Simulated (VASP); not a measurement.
# Si4N5 (a cell with a defect) in VASP: further runs

Si4N5 (a cell with a defect) is run at these levels: PBE; tasks: single point.

Program: VASP 6.6.1. These are calculated values, not measurements. Logs are shortened: lines on timing, memory, paths and dates and some standing lists are left out, and cuts for length are marked.

## 1. The cell of the first run

The cell holds a defect, 27 atoms: a = 7.664 Å, b = 7.664 Å, c = 5.853 Å, α = 90.00°, β = 90.00°, γ = 120.00°.

## 2. Single point, PBE, collinear spin

INCAR

```
PREC = Accurate
ENCUT = 520
EDIFF = 1E-6
ISMEAR = -1
SIGMA = 0.01
LREAL = False
LASPH = True
NELM = 200
ALGO = Normal
ISIF = 2
LWAVE = False
LCHARG = False
ISPIN = 2
MAGMOM = 0.09 0.01 0 0 0 0 0.01 0.01 0 0 0.01 0 0.09 0 0.04 0.03 0.01 0 0 0 0 0 0.03 0.01 0.02 0 0.01
LORBIT = 11
NUPDOWN = 1.0
GGA = PE
NBANDS = 84
GGA_COMPAT = False
```

KPOINTS

```
regular mesh
0
Gamma
  1 1 1
```

POSCAR

```
Si4N5
1.0
    7.6639217100      0.0000000000      0.0000000000
   -3.8319608600      6.6371509000      0.0000000000
    0.0000000000      0.0000000000      5.8525451500
Si N
12 15
Direct
    0.2145063033      0.8093909692      0.3762721933
    0.3936057398      0.2227372893      0.1406068606
    0.8206029840      0.5891928719      0.1214083756
    0.1628383426      0.4605882925      0.3760809944
    0.6099484707      0.7519717534      0.3758844987
    0.7589367570      0.1709210800      0.1300013892
    0.2253181730      0.8146732056      0.8764224570
    0.3935596061      0.2218869244      0.6125845949
    0.8204295005      0.5890077021      0.6309962427
    0.1687846217      0.3978261214      0.8762374093
    0.6063564346      0.7815818983      0.8761063552
    0.7591446158      0.1708850706      0.6222388562
    0.3991684746      0.5026583018      0.3745126170
    0.6552411814      0.3294271944      0.1317322601
    0.9503197646      0.6641877014      0.3762897925
    0.2877622294      0.9537331749      0.1300183049
    0.7053175764      0.7340434282      0.1137783619
    0.0250510361      0.3321221761      0.1323041481
    0.6826257570      0.0154822456      0.3761329377
    0.3380972336      0.6630724638      0.8761220749
    0.6552575690      0.3292023992      0.6208165690
    0.9665919430      0.6471804039      0.8761485591
    0.2876645836      0.9534334981      0.6227429104
    0.7042293815      0.7330552029      0.6382717099
    0.3077606811      0.2731851403      0.8762411683
    0.0253023727      0.3321060547      0.6199829146
    0.6930502651      0.0395053546      0.8761022544
```

Potentials or basis: VASP PAW PBE potentials, release 64 (Si, N).

On the command line:

```sh
> cat potpaw_PBE.64/Si/POTCAR potpaw_PBE.64/N/POTCAR > POTCAR
> mpirun -np 1 vasp_gam > vasp.out
```

OUTCAR:

```text
PREC = Accurate
   ENCUT = 520
   EDIFF = 1E-6
   ISMEAR = -1
   LREAL = False
   LASPH = True
   NELM = 200
   ISIF = 2
   ISPIN = 2
   LORBIT = 11
   NUPDOWN = 1.0
   GGA = PE

 ion  position               nearest neighbor table
   1  0.215  0.809  0.376-  23 1.73  16 1.73  15 1.76   4 2.50   7 2.93   7 2.93   3 3.02   9 3.02
                             8 3.07   2 3.08
   2  0.394  0.223  0.141-  14 1.75  25 1.80  16 1.80   8 2.76   6 3.02   3 3.07   1 3.08  10 3.08
                             8 3.09   7 3.13
   3  0.821  0.589  0.121-  15 1.72  17 1.73  22 1.74  14 1.75   9 2.87   5 2.90   9 2.98   6 3.00
                             1 3.02   7 3.05  11 3.06   2 3.07
   4  0.163  0.461  0.376-  13 1.67  18 1.76  26 1.76   1 2.50  10 2.97  10 2.97   5 3.01  12 3.12
                             6 3.12
   5  0.610  0.752  0.376-  24 1.73  17 1.73  13 1.78  19 1.81   3 2.90   9 2.90  11 2.93  11 2.94
                             4 3.01
   6  0.759  0.171  0.130-  27 1.72  14 1.75  19 1.77  18 1.78  12 2.88  12 2.97   3 3.00  11 3.00
                             2 3.02  10 3.10   4 3.12
   7  0.225  0.815  0.876-  22 1.74  23 1.75  16 1.75  20 1.76   1 2.93   1 2.93  10 3.00   3 3.05
                             9 3.05  11 3.05   8 3.12   2 3.13
   8  0.394  0.222  0.613-  21 1.75  23 1.80  25 1.80   2 2.76  12 3.02   9 3.07   1 3.07  10 3.08
                             2 3.09   7 3.12
   9  0.820  0.589  0.631-  15 1.72  24 1.73  22 1.74  21 1.75   3 2.87   5 2.90   3 2.98  12 3.00
                             1 3.02   7 3.05  11 3.06   8 3.07
  10  0.169  0.398  0.876-  25 1.75  18 1.78  26 1.78  20 1.78   4 2.97   4 2.97   7 3.00   2 3.08
                             8 3.08  12 3.10   6 3.10
  11  0.606  0.782  0.876-  24 1.71  17 1.71  27 1.74  20 1.78   5 2.93   5 2.94  12 3.00   6 3.00
                             7 3.05   9 3.06   3 3.06
  12  0.759  0.171  0.622-  27 1.72  21 1.75  19 1.77  26 1.78   6 2.88   6 2.97   9 3.00  11 3.00
                             8 3.02  10 3.10   4 3.12
  13  0.399  0.503  0.375-   4 1.67   5 1.78
  14  0.655  0.329  0.132-   3 1.75   2 1.75   6 1.75
  15  0.950  0.664  0.376-   9 1.72   3 1.72   1 1.76
  16  0.288  0.954  0.130-   1 1.73   7 1.75   2 1.80
  17  0.705  0.734  0.114-  11 1.71   3 1.73   5 1.73
  18  0.025  0.332  0.132-   4 1.76  10 1.78   6 1.78
  19  0.683  0.015  0.376-  12 1.77   6 1.77   5 1.81
  20  0.338  0.663  0.876-   7 1.76  10 1.78  11 1.78
  21  0.655  0.329  0.621-   9 1.75   8 1.75  12 1.75
  22  0.967  0.647  0.876-   3 1.74   9 1.74   7 1.74
  23  0.288  0.953  0.623-   1 1.73   7 1.75   8 1.80
  24  0.704  0.733  0.638-  11 1.71   9 1.73   5 1.73
  25  0.308  0.273  0.876-  10 1.75   8 1.80   2 1.80
  26  0.025  0.332  0.620-   4 1.76  10 1.78  12 1.78
  27  0.693  0.040  0.876-  12 1.72   6 1.72  11 1.74

  LATTYP: Found a hexagonal cell.
 ALAT       =     7.6639217100
 C/A-ratio  =     0.7636488695

  Lattice vectors:

 A1 = (   7.6639217100,   0.0000000000,   0.0000000000)
 A2 = (  -3.8319608600,   6.6371509000,   0.0000000000)
 A3 = (   0.0000000000,   0.0000000000,   5.8525451500)

Analysis of symmetry for initial positions (statically):
=====================================================================
 Subroutine PRICEL returns:
 Original cell was already a primitive cell.

 Routine SETGRP: Setting up the symmetry group for a
 hexagonal supercell.

 Subroutine GETGRP returns: Found  1 space group operations
 (whereof  1 operations were pure point group operations)
 out of a pool of 24 trial point group operations.

The static configuration has the point symmetry C_1 .

Analysis of symmetry for dynamics (positions and initial velocities):
=====================================================================
 Subroutine PRICEL returns:
 Original cell was already a primitive cell.

 Routine SETGRP: Setting up the symmetry group for a
 hexagonal supercell.

 Subroutine GETGRP returns: Found  1 space group operations
 (whereof  1 operations were pure point group operations)
[... 46 lines left out ...]
  ---------------------------------------------------
  free energy    TOTEN  =      -210.26372672 eV

  energy without entropy =     -210.26372672  energy(sigma->0) =     -210.26372672

 E-fermi :   6.4734     XC(G=0): -10.6118

 val. band max:        7.0797570461   @ k =   0.0000   0.0000   0.0000
 cond. band min:       7.5704150782   @ k =   0.0000   0.0000   0.0000
 fundamental gap:      0.4906580321
 Fermi energy:         7.3356603708

 spin component 1

 k-point     1 :       0.0000    0.0000    0.0000
  band No.  band energies     occupation
      1     -11.5785      1.00000
      2     -10.2718      1.00000
      3     -10.1229      1.00000
      4      -9.5630      1.00000
      5      -9.5061      1.00000
      6      -9.2604      1.00000
[... 65 lines left out ...]
     72      11.6130      0.00000
     73      11.8116      0.00000
 Fermi energy:         6.4734270031

 spin component 2

 k-point     1 :       0.0000    0.0000    0.0000
  band No.  band energies     occupation
      1     -11.5465      1.00000
      2     -10.2341      1.00000
      3     -10.0911      1.00000
      4      -9.5234      1.00000
      5      -9.4788      1.00000
      6      -9.2351      1.00000
[... 65 lines left out ...]
     72      11.6364      0.00000
     73      11.8417      0.00000
 [bands above 73 left out]

------------------------ aborting loop because EDIFF is reached ----------------------------------------

  FORCE on cell =-STRESS in cart. coord.  units (eV):
  Direction    XX          YY          ZZ          XY          YZ          ZX
  --------------------------------------------------------------------------------------
  -------------------------------------------------------------------------------------
  Total        2.2433352    -13.8075488      8.0175403     -2.6055695     -0.1245452      0.0063021
  in kB       12.0733345    -74.3104080     43.1493450    -14.0228319     -0.6702858      0.0339172
  external PRESSURE =      -6.3625762 kB  Pullay stress =       0.0000000 kB

 VOLUME and BASIS-vectors are now :
 -----------------------------------------------------------------------------
  energy-cutoff  :      520.00
  volume of cell :      297.70
      direct lattice vectors                 reciprocal lattice vectors
     7.663921710  0.000000000  0.000000000     0.130481500  0.075333529  0.000000000
    -3.831960860  6.637150900  0.000000000     0.000000000  0.150667058  0.000000000
     0.000000000  0.000000000  5.852545150     0.000000000  0.000000000  0.170865833

 POSITION                                       TOTAL-FORCE (eV/Angst)
 -----------------------------------------------------------------------------------
     -1.45759      5.37205      2.20215        -0.014906     -0.003764     -0.000358
      2.16304      1.47834      0.82291        -0.003699      0.003903     -0.014335
      4.03127      3.91056      0.71055        -0.007091      0.008799      0.003037
     -0.51698      3.05699      2.20103        -0.051901      0.079386     -0.003825
      1.79307      4.99095      2.19988         0.006257     -0.009820     -0.002837
      5.16147      1.13443      0.76084        -0.004478      0.000048     -0.003140
[... 19 lines left out ...]
     -1.07870      2.20424      3.62848        -0.008068      0.032893     -0.012453
      5.16010      0.26220      5.12743         0.012856      0.008252     -0.000559
 -----------------------------------------------------------------------------------
    total drift:                                0.000682     -0.001431     -0.000013

  FREE ENERGIE OF THE ION-ELECTRON SYSTEM (eV)
  ---------------------------------------------------
  free  energy   TOTEN  =      -210.2637267211 eV

  energy  without entropy=     -210.2637267211  energy(sigma->0) =     -210.26372672

 total charge

# of ion       s       p       d       tot
------------------------------------------
    1        0.686   0.950   0.000   1.635
    2        0.707   0.837   0.000   1.544
    3        0.667   0.978   0.000   1.645
    4        0.684   0.946   0.000   1.630
    5        0.656   0.936   0.000   1.592
    6        0.662   0.949   0.000   1.611
[... 19 lines left out ...]
   26        1.207   2.692   0.000   3.900
   27        1.206   2.765   0.000   3.972
--------------------------------------------------
tot         26.359  51.715   0.000  78.074

 magnetization (x)

# of ion       s       p       d       tot
------------------------------------------
    1        0.020   0.020   0.000   0.040
    2        0.013   0.025   0.000   0.038
    3        0.000   0.002   0.000   0.002
    4        0.006   0.017   0.000   0.022
    5        0.007   0.007   0.000   0.014
    6       -0.000  -0.000   0.000  -0.001
[... 19 lines left out ...]
   26        0.000   0.011   0.000   0.011
   27        0.001   0.008   0.000   0.009
--------------------------------------------------
tot          0.095   0.484   0.000   0.579
```

Wall time 2.6 min (1 thread of Intel Xeon (Emerald Rapids), shared host); peak memory 0.51 GiB.

What came out:

```yaml
Free_energy: -210.2637 eV
Pressure: -0.6 GPa
Largest_force: 0.218 eV/Å
Net_moment: 1.00 μB per cell
Site_moments: Si +0.04, +0.00, +0.02, +0.01, -0.00 (each value once); N +0.17, +0.00, +0.04, +0.06, +0.01 (each value once) μB
Valence_electrons_inside_the_program's_atomic_spheres: Si 1.64, 1.54, 1.65, 1.63, 1.59, 1.61, 1.55, 1.57 (each value once); N 3.79, 3.94, 3.96, 3.91, 3.98, 3.90, 3.88, 3.89, 3.92, 3.86, 3.97 (each value once)
```

Forces in eV/Å, atoms in the order of the input:
```
Si  -0.015 -0.004  0.000
Si  -0.004  0.004 -0.014
Si  -0.007  0.009  0.003
Si  -0.052  0.079 -0.004
Si   0.006 -0.010 -0.003
Si  -0.004  0.000 -0.003
Si  -0.007  0.019 -0.002
Si  -0.006  0.007  0.011
Si  -0.008  0.007 -0.003
Si  -0.001 -0.014 -0.002
Si   0.010  0.022  0.002
Si  -0.005  0.000  0.004
N    0.146 -0.161  0.006
N    0.002  0.016  0.003
N   -0.019  0.006 -0.002
N    0.011 -0.013  0.007
N   -0.013 -0.011 -0.003
N   -0.009  0.034  0.014
N   -0.007 -0.014  0.000
N    0.010 -0.003  0.003
N    0.004  0.016 -0.003
N   -0.014  0.010  0.001
N    0.013 -0.014 -0.007
N   -0.007 -0.006  0.003
N   -0.029 -0.020  0.002
N   -0.008  0.033 -0.012
N    0.013  0.008 -0.001
```

Caveat: the k points lie up to 1.07 Å⁻¹ apart, too coarse for converged energies, forces and pressures; the total moment is fixed, so each spin has its own Fermi level and the state may be an excited one.

## 3. Single point, PBE, collinear spin

INCAR

```
SYSTEM = Si4N5
  PREC = Accurate
  ENCUT = 520
  EDIFF = 1E-6
  ISMEAR = -1
  SIGMA = 0.01
  LREAL = .False.
  LASPH = .True.
  NELM = 200
  ALGO = Normal
  ISIF = 2
  LWAVE = .False.
  LCHARG = .False.
  ISPIN = 2
  MAGMOM = 0 0.01 0 0.07 0 0 0.01 0.05 0 0 0 0 0.03 0.01 0 0.01 0 0.04 0 0.01 0.04 0 0.03 0 0.02 0.02 0
  LORBIT = 11
  NUPDOWN = 1.0
  GGA = PE
  NBANDS = 84
  GGA_COMPAT = .False.
```

KPOINTS

```
regular mesh
0
Gamma
  1 1 1
  0 0 0
```

POSCAR

```
Si4N5
1.0
    7.6639217100      0.0000000000      0.0000000000
   -3.8319608600      6.6371509000      0.0000000000
    0.0000000000      0.0000000000      5.8525451500
Si N
12 15
Direct
    0.2258562688      0.8222858266      0.3794626954
    0.4004889476      0.2293118680      0.1502189316
    0.8211230332      0.5965072262      0.1279125214
    0.1803700720      0.4106037151      0.3581297128
    0.5952231131      0.7749498268      0.3737513188
    0.7671630539      0.1787410353      0.1216511978
    0.2243803706      0.8197628539      0.8825550221
    0.4130910836      0.2182066075      0.6174558462
    0.8227490485      0.5967844609      0.6279580177
    0.1794670624      0.4022163466      0.8671319498
    0.5920386036      0.7709530945      0.8744429578
    0.7776974240      0.1771882987      0.6221870169
    0.3347734050      0.6703188657      0.3722986395
    0.6630150469      0.3367360074      0.1322065007
    0.9633221373      0.6707032927      0.3781690700
    0.2893931974      0.9643265708      0.1327844283
    0.6688848279      0.7068092974      0.1253413302
    0.0286044394      0.3343737030      0.1140505814
    0.7044596428      0.0371103497      0.3720839365
    0.3307990024      0.6644748793      0.8764503250
    0.6753834983      0.3357828717      0.6311242198
    0.9623776783      0.6717086595      0.8783209361
    0.2938163472      0.9572744968      0.6310474327
    0.6665092375      0.7035353435      0.6234801247
    0.3337398311      0.2952332389      0.8730040065
    0.0412466860      0.3238077255      0.6128583520
    0.7028883485      0.0345816526      0.8725178676
```

Potentials or basis: VASP PAW PBE potentials, release 64 (Si, N).

On the command line:

```sh
> cat potpaw_PBE.64/Si/POTCAR potpaw_PBE.64/N/POTCAR > POTCAR
> mpirun -np 1 vasp_gam > vasp.out
```

Run time: 4.4 min. Hardware: 1 thread of Intel Xeon 8481C, shared host; peak memory 0.51 GiB.

Results (log left out):

| Item | Value |
| --- | --- |
| Free energy | -212.1899 eV |
| Pressure | 0.2 GPa |
| Largest force | 0.027 eV/Å |
| Net moment | 1.00 μB per cell |
| Site moments | Si +0.01, +0.00, +0.14, +0.02, +0.09, -0.00 (each value once); N +0.02, +0.01, -0.00, +0.00, +0.04, +0.03 (each value once) μB |
| Valence electrons inside the program's atomic spheres | Si 1.65, 1.53, 1.63, 1.61, 1.62, 1.59 (each value once); N 3.96, 3.94, 3.95, 3.93, 3.84, 3.92 (each value once) |

Forces in eV/Å, atoms in the order of the input:
```
Si  -0.006 -0.007  0.004
Si   0.010 -0.009 -0.014
Si  -0.003  0.003  0.000
Si  -0.026  0.003  0.002
Si  -0.004  0.002  0.000
Si   0.005  0.003  0.002
Si  -0.006  0.004 -0.002
Si   0.010 -0.010  0.017
Si  -0.002  0.000  0.002
Si  -0.007 -0.004  0.000
Si   0.005  0.004  0.000
Si  -0.001 -0.003 -0.002
N    0.007  0.010  0.001
N    0.006  0.007  0.011
N    0.003  0.001 -0.002
N   -0.001 -0.009  0.015
N    0.001 -0.004  0.002
N    0.004 -0.004 -0.005
N    0.002 -0.003  0.001
N   -0.005  0.001  0.002
N    0.004  0.011 -0.010
N    0.002 -0.001  0.001
N   -0.005 -0.010 -0.016
N    0.001  0.000  0.000
N   -0.004  0.011 -0.006
N    0.007  0.001 -0.001
N    0.003  0.001 -0.002
```

Stress tensor (GPa, compression positive):
```
-3.08  0.21  1.69
 0.21 -1.52 -0.90
 1.69 -0.90  5.22
```

Caveat: the k points lie up to 1.07 Å⁻¹ apart, too coarse for converged energies, forces and pressures; the total moment is fixed, so each spin has its own Fermi level and the state may be an excited one.

## 4. Single point, PBE

INCAR

```
SYSTEM = Si4N5
PREC     = Accurate       ! precision mode
ENCUT    = 520            ! plane-wave cutoff, eV
EDIFF    = 1E-6           ! SCF threshold, eV
ISMEAR   = -1             ! smearing method
SIGMA    = 0.01           ! smearing width, eV
LREAL    = .FALSE.        ! projectors in reciprocal space
LASPH    = .TRUE.         ! aspherical terms in the spheres
NELM     = 120            ! most SCF steps
ALGO     = Normal         ! electronic algorithm
ISIF     = 2              ! what is computed and relaxed
LWAVE    = .FALSE.        ! write WAVECAR
LCHARG   = .FALSE.        ! write CHGCAR
GGA      = PE             ! functional
NBANDS   = 80             ! bands
NELECT   = 120.0        
GGA_COMPAT= .FALSE.
```

KPOINTS

```
regular mesh
0
G
  1 1 1
  0 0 0
```

POSCAR

```
Si4N5
1.0
    7.6639217100      0.0000000000      0.0000000000
   -3.8319608600      6.6371509000      0.0000000000
    0.0000000000      0.0000000000      5.8525451500
Si N
12 15
Direct
    0.2296447432      0.8219312753      0.3751887783
    0.4022413577      0.2262553473      0.1266315812
    0.8261968133      0.5989978828      0.1260995133
    0.1645136664      0.4059576822      0.3751291626
    0.6026916437      0.7739894551      0.3751031179
    0.7674954857      0.1715516846      0.1257924616
    0.2251472041      0.8257984372      0.8751384720
    0.4020798004      0.2262633717      0.6235905384
    0.8261902100      0.5990418790      0.6241419358
    0.1717884553      0.4034695762      0.8751142807
    0.5982915315      0.7727280141      0.8751288116
    0.7674631885      0.1715715697      0.6243939801
    0.3373486503      0.6619157317      0.3751491219
    0.6649811729      0.3342735063      0.1337187615
    0.9689181366      0.6666961887      0.3750965531
    0.2983099968      0.9655681091      0.1286749050
    0.6702451198      0.7037446769      0.1246912782
    0.0308803892      0.3286791899      0.1262328873
    0.7000121244      0.0323145858      0.3750787028
    0.3315787144      0.6678954863      0.8752300768
    0.6648211041      0.3342858452      0.6167084990
    0.9647924571      0.6658365264      0.8751050622
    0.2981773156      0.9655692984      0.6215748532
    0.6703162738      0.7038627352      0.6255133556
    0.3276497907      0.2980551289      0.8751228540
    0.0308276770      0.3287917350      0.6239823274
    0.6984995616      0.0341689299      0.8750793604
```

On the command line:

```sh
> cat potpaw_PBE.64/Si/POTCAR potpaw_PBE.64/N/POTCAR > POTCAR
> mpirun -np 1 vasp_gam > vasp.out
```

Wall time 1.9 min (1 thread of Intel Xeon 8481C, shared host); peak memory 0.39 GiB.

Results (log left out):

```
Free energy   : -232.6820 eV
Largest force : 0.019 eV/Å
```

Forces on the atoms (eV/Å):
```
Si  -0.004 -0.002 -0.006
Si  -0.009 -0.009 -0.008
Si   0.012  0.003  0.002
Si  -0.018 -0.005 -0.002
Si  -0.001  0.013 -0.001
Si   0.009  0.006  0.007
Si   0.000  0.006 -0.001
Si  -0.006 -0.012  0.006
Si   0.013  0.002 -0.003
Si  -0.005 -0.008  0.002
Si   0.001  0.005 -0.001
Si   0.005  0.005 -0.007
N    0.006  0.006  0.002
N    0.007  0.008  0.000
N    0.001  0.008  0.002
N   -0.006 -0.018 -0.001
N    0.003 -0.003  0.002
N   -0.004 -0.002 -0.008
N    0.003  0.001  0.002
N   -0.001 -0.003 -0.002
N    0.015  0.008 -0.003
N   -0.002  0.002  0.001
N   -0.004 -0.017  0.005
N    0.002 -0.005 -0.001
N   -0.015  0.011  0.002
N   -0.002 -0.004  0.010
N    0.003  0.003  0.000
```

Levels at points of the mesh, in eV from the Fermi level:
```csv
k point,band 58,band 59,band 60,band 61,band 62,band 63
"(0.00, 0.00, 0.00)",-0.60,-0.22,0.00,0.00,3.17,3.90
```

Caveat: the k points lie up to 1.07 Å⁻¹ apart, too coarse for converged energies, forces and pressures; the cell carries a net charge on a neutralising background, which shifts energy and pressure; the cell is charged against a uniform background, so pressure and absolute levels hang on convention.
